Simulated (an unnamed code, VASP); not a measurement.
**WS2 in VASP and in the unnamed code**

Contents of INCAR:

```
ALGO = Normal
DIPOL = 0.5 0.5 0.422
EDIFF = 1E-6
ENCUT = 520
GGA = PE
IDIPOL = 3
ISIF = 2
ISMEAR = 0
IVDW = 12
LASPH = True
LCHARG = True
LDIPOL = True
LELF = True
LREAL = Auto
LVACPOTAV = True
LVHAR = True
LWAVE = False
NBANDS = 136
NCORE = 4
NELM = 60
PREC = Accurate
SIGMA = 0.05
```

File KPOINTS:

```
k-points
0
Gamma
  2 2 1
```

The input POSCAR:

```
WS2
1.0
    9.4716094029      0.0000000000      0.0000000000
   -4.7358047015      8.2026543577      0.0000000000
    0.0000000000      0.0000000000     22.7117666289
S W
18 9
Direct
    0.4444444444      0.2222222222      0.3522403224
    0.4444444444      0.5555555556      0.3522403224
    0.4444444444      0.8888888889      0.3522403224
    0.7777777778      0.2222222222      0.3522403224
    0.7777777778      0.5555555556      0.3522403224
    0.7777777778      0.8888888889      0.3522403224
    0.1111111111      0.2222222222      0.3522403224
    0.1111111111      0.5555555556      0.3522403224
    0.1111111111      0.8888888889      0.3522403224
    0.4445868820      0.2222813107      0.4911217229
    0.4442665753      0.5555195200      0.4911002372
    0.4443891866      0.8887769746      0.4911015730
    0.7776937095      0.2222757783      0.4911239026
    0.7778009267      0.5556025001      0.4911626442
    0.7774040672      0.8885564704      0.4910377045
    0.1113609453      0.2227840997      0.4910727037
    0.1112509508      0.5555230264      0.4910988312
    0.1111769397      0.8885668118      0.4910479050
    0.2220521775      0.1110806683      0.4218417645
    0.2222273974      0.4444595996      0.4215210684
    0.2222162983      0.7777264847      0.4215688808
    0.5555475303      0.1110953801      0.4216771645
    0.5555459713      0.4444727524      0.4216947336
    0.5555104948      0.7777249737      0.4215681852
    0.8890146303      0.1110746903      0.4218368715
    0.8889236950      0.4444712391      0.4216946684
    0.8889482089      0.7778809737      0.4217516267
```

Input for the unnamed code:

```yaml
crystal:
  lattice:
    - [9.4716094029, 0.0, 0.0]
    - [-4.7358047015, 8.2026543577, 0.0]
    - [0.0, 0.0, 22.7117666289]
  atoms:
    - { symbol: S, position: [0.4444444444, 0.2222222222, 0.3522403224] }
    - { symbol: S, position: [0.4444444444, 0.5555555556, 0.3522403224] }
    - { symbol: S, position: [0.4444444444, 0.8888888889, 0.3522403224] }
    - { symbol: S, position: [0.7777777778, 0.2222222222, 0.3522403224] }
    - { symbol: S, position: [0.7777777778, 0.5555555556, 0.3522403224] }
    - { symbol: S, position: [0.7777777778, 0.8888888889, 0.3522403224] }
    - { symbol: S, position: [0.1111111111, 0.2222222222, 0.3522403224] }
    - { symbol: S, position: [0.1111111111, 0.5555555556, 0.3522403224] }
    - { symbol: S, position: [0.1111111111, 0.8888888889, 0.3522403224] }
    - { symbol: W, position: [0.2220521775, 0.1110806683, 0.4218417645] }
    - { symbol: W, position: [0.2222273974, 0.4444595996, 0.4215210684] }
    - { symbol: W, position: [0.2222162983, 0.7777264847, 0.4215688808] }
    - { symbol: W, position: [0.5555475303, 0.1110953801, 0.4216771645] }
    - { symbol: W, position: [0.5555459713, 0.4444727524, 0.4216947336] }
    - { symbol: W, position: [0.5555104948, 0.7777249737, 0.4215681852] }
    - { symbol: W, position: [0.8890146303, 0.1110746903, 0.4218368715] }
    - { symbol: W, position: [0.888923695, 0.4444712391, 0.4216946684] }
    - { symbol: W, position: [0.8889482089, 0.7778809737, 0.4217516267] }
    - { symbol: S, position: [0.444586882, 0.2222813107, 0.4911217229] }
    - { symbol: S, position: [0.4442665753, 0.55551952, 0.4911002372] }
    - { symbol: S, position: [0.4443891866, 0.8887769746, 0.491101573] }
    - { symbol: S, position: [0.7776937095, 0.2222757783, 0.4911239026] }
    - { symbol: S, position: [0.7778009267, 0.5556025001, 0.4911626442] }
    - { symbol: S, position: [0.7774040672, 0.8885564704, 0.4910377045] }
    - { symbol: S, position: [0.1113609453, 0.2227840997, 0.4910727037] }
    - { symbol: S, position: [0.1112509508, 0.5555230264, 0.4910988312] }
    - { symbol: S, position: [0.1111769397, 0.8885668118, 0.491047905] }
basis:
  ecutwfc: 420
kpoints:
  mp_grid: { grid: [2, 2, 1] }
hamiltonian:
  xc: pbe
  dispersion: d3bj
scf:
  occupations: { method: gaussian, width: 0.05 }
output:
  forces: true
  eigenvalues: true
  write_density: true
  volumetric_format: npy
efield:
  axis: 3
  dipole_correction: true
  ramp_width: 0.04
```

Alike in both runs: task single point; functional PBE; dispersion D3(BJ); k mesh 2 × 2 × 1; occupations gaussian, width 0.05 eV; no spin polarisation.

```csv
,VASP,unnamed code
version,VASP 6.6.1,unnamed code
potentials or method,"VASP PAW PBE potentials, release 64 (S, W_sv)","scalar-relativistic, plane waves, PAW"
plane-wave cutoff (eV),520,420
valence electrons in the cell,234,234
```

The unnamed code gave:

| Property | Result |
| --- | --- |
| gap on the k mesh at the Fermi level (eV) | 1.93 |
| least direct gap on the mesh (eV) | 1.93 |
| rms of the force components (eV/Å) | 0.026 |

**Question.** Estimate VASP's values.

**Answer.** gap on the k mesh at the Fermi level (eV): 1.93; least direct gap on the mesh (eV): 1.93; rms of the force components (eV/Å): 0.027.

Spin-orbit coupling is off throughout.

Run times:

- unnamed code: 21 s of wall time on 4 threads of an Intel Xeon Platinum 8259CL (Skylake/Cascade Lake), started by `dft run input.yaml --threads 4 --pin off --max-ram 10240MiB --backend cpu --events-out ev --progress --plain --runs-dir out`.

Each time is that of a single run on a host shared with other jobs, which can slow it. A time includes anything else that the run computed. The unnamed code was a development build. These times show the scale of the cost.
